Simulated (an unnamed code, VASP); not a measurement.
Si in VASP and in the unnamed code

```
Si
1.0
     0.00000    5.43000    5.43000
     5.43000    0.00000    5.43000
     5.43000    5.43000    0.00000
Si
17
Direct
  0.00227 0.99668 0.00421
  0.12406 0.12621 0.12522
  0.00237 0.99672 0.49749
  0.12997 0.12281 0.62398
  0.99996 0.49988 0.00030
  0.12422 0.62429 0.12531
  0.00268 0.50293 0.49749
  0.12431 0.62437 0.62662
  0.49641 0.99640 0.00404
  0.62202 0.12215 0.13314
  0.49848 0.99917 0.50157
  0.62205 0.12217 0.62343
  0.49663 0.50245 0.00414
  0.62630 0.62407 0.12517
  0.49670 0.50252 0.49747
  0.62250 0.63068 0.62379
  0.74847 0.24922 0.75147
```

Alike in both runs: functional PBE; k mesh 2 × 2 × 2; occupations fermi-dirac, width 0.05 eV; no spin polarisation.

The unnamed code relaxed the structure, and its values are those at the end. VASP's run is a single point on that final structure, the one shown.

|  | VASP | unnamed code |
| --- | --- | --- |
| version | VASP 6.6.1 | unnamed code |
| potentials or method | VASP PAW PBE potentials, release 64 (Si) | scalar-relativistic, plane waves, PAW |
| plane-wave cutoff (eV) | 520 | 420 |
| valence electrons in the cell | 68 | 68 |

VASP gave:

```
rms of the force components (eV/Å) : 0.009
```

Problem. Estimate the unnamed code's values.

Solution. rms of the force components (eV/Å): 0.010.

The k mesh is coarse, so the values compare programs but aren't converged.

How long it took:

|  | VASP | unnamed code |
| --- | --- | --- |
| wall time | not given | 21 s |
| run on | 1 core | 1 thread |
| processor | AMD EPYC 9R45 (Zen 5) | Arm Neoverse V2 |
| launch command | `mpirun -np 1 vasp_std > vasp.out` | `dft run input.yaml --threads 1 --pin off --max-ram 3072MiB --backend cpu --events-out ev --progress --plain --runs-dir out` |

Each time is that of a single run on a shared host, so it is rough. The unnamed code's time covers its whole relaxation, of 4 steps. The unnamed code was a development build. These times show the scale of the cost.
